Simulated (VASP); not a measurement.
Wanted: the native input for a VASP 6.6.1 run.

```yaml
Task: single point
Functional: PBE
Dispersion: D3(BJ)
Potentials_or_basis: VASP PAW PBE potentials, release 64 (Ge_d)
Cutoff: 520 eV
k_mesh: 2 × 2 × 2
Occupations: fermi-dirac, width 0.05 eV
Spin: no spin polarisation
Dipole_correction: no
Further_INCAR_settings: LREAL = Auto; ALGO = Normal; EDIFF = 1e-06; NBANDS = 133
```

The structure of Ge (a cell with a defect) lies in POSCAR:

```
Ge
1.0
    0.0000000000      5.6600000000      5.6600000000
    5.6600000000      0.0000000000      5.6600000000
    5.6600000000      5.6600000000      0.0000000000
Ge
17
Direct
    0.0277296820     -0.0213692580      0.0153268551
    0.1256537102      0.1684982332      0.0934982332
   -0.1080565371      0.0545936396      0.5070671378
    0.1229593640      0.0526413428      0.6301501767
   -0.0468551237      0.5151236749      0.0626678445
    0.0919346290      0.6185777385      0.1992137809
   -0.0638869258      0.4371554770      0.6014664311
    0.0272438163      0.6725971731      0.6865901060
    0.4857332155     -0.0591254417      0.0891077739
    0.6462190813      0.0789575972      0.1579328622
    0.4850176678     -0.0292579505      0.5269434629
    0.4758127208      0.1588692580      0.7057597173
    0.4453533569      0.4378268551      0.0359010601
    0.6142049470      0.5390282686      0.1718727915
    0.3932597173      0.5289840989      0.4908038869
    0.5623674912      0.5475265018      0.6816431095
    0.6281713781      0.7638427562      0.7981007067
```

These files were run (other wordings do the same):

INCAR

```
SYSTEM = Ge
ALGO = Normal ; EDIFF = 1E-6
ENCUT = 520 ; GGA = PE
ISIF = 2 ; ISMEAR = -1
IVDW = 12 ; LASPH = .True.
LCHARG = .True. ; LELF = .True.
LREAL = Auto ; LVHAR = .True.
LWAVE = .False. ; NBANDS = 133
NELM = 100 ; PREC = Accurate
SIGMA = 0.05
```

KPOINTS

```
k-points
0
Gamma
  2 2 2
  0 0 0
```

Potentials or basis: VASP PAW PBE potentials, release 64 (Ge_d).

Run with:

```bash
$ cat potpaw_PBE.64/Ge_d/POTCAR > POTCAR
$ mpirun -np 1 vasp_std > vasp.out
```

It gave:

```json
{
  "Pressure": "5.6 GPa",
  "Largest force": "2.275 eV/Å",
  "Band gap on the k mesh": "zero (bands 119 and 120 overlap by 0.53 eV)",
  "Dispersion energy per atom": "-0.314 eV"
}
```

Caveat: the k points lie up to 0.48 Å⁻¹ apart, too coarse for converged energies and pressures of a metal.

Wall time 23 min on 1 thread of Intel(R) Xeon(R) Processor (Emerald Rapids) (shared host), peak memory 0.6 GiB.
